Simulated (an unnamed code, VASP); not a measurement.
**Two plane-wave programs on WSe2**

```
W Se
1.0
     3.31436    0.00000    0.00000
    -1.65718    2.87032    0.00000
     0.00000    0.00000   33.31735
W Se
2 4
Direct
  0.00000 0.00000 0.99550
  0.00000 0.00000 0.50450
  0.33333 0.66667 0.04535
  0.33333 0.66667 0.55435
  0.33333 0.66667 0.45465
  0.33333 0.66667 0.94565
```

Alike in both runs: functional r2SCAN; k mesh 12 × 12 × 1; occupations gaussian, width 0.05 eV; no spin polarisation.

The unnamed code relaxed the structure, and its values are those at the end. VASP's run is a single point on that final structure, the one shown.

|  | VASP | unnamed code |
| --- | --- | --- |
| version | VASP 6.6.1 | unnamed code |
| potentials or method | VASP PAW PBE potentials, release 64 (W_sv, Se) | scalar-relativistic, plane waves, PAW |
| plane-wave cutoff (eV) | 520 | 500 |
| valence electrons in the cell | 52 | 92 |

```tsv
	VASP	unnamed code	unnamed code less VASP
gap on the k mesh at the Fermi level (eV)	1.64	1.64	+0.002
least direct gap on the mesh (eV)	1.64	1.64	+0.002
rms of the force components (eV/Å)	0.021	0.000	-0.0213
```

VASP's potentials were made for PBE, not for r2SCAN. VASP's potentials hold 52 valence electrons a cell and the unnamed code's 92, so a difference there can come from the potentials and not from the codes. The unnamed code's warnings: xc potential rough in thin density.

Neither program's run includes spin-orbit coupling.

Cost of the runs:

- unnamed code: 59 s of wall time on 2 threads of a virtual AMD Turin (Zen 5), started by `dft run input.yaml --threads 2 --pin off --max-ram 5120MiB --backend cpu --events-out ev --progress --plain --runs-dir out`.

Each time is that of a single run on a shared host, so it is rough. The unnamed code's time covers its whole relaxation, of 2 steps. The unnamed code was a development build. These times show the scale of the cost.
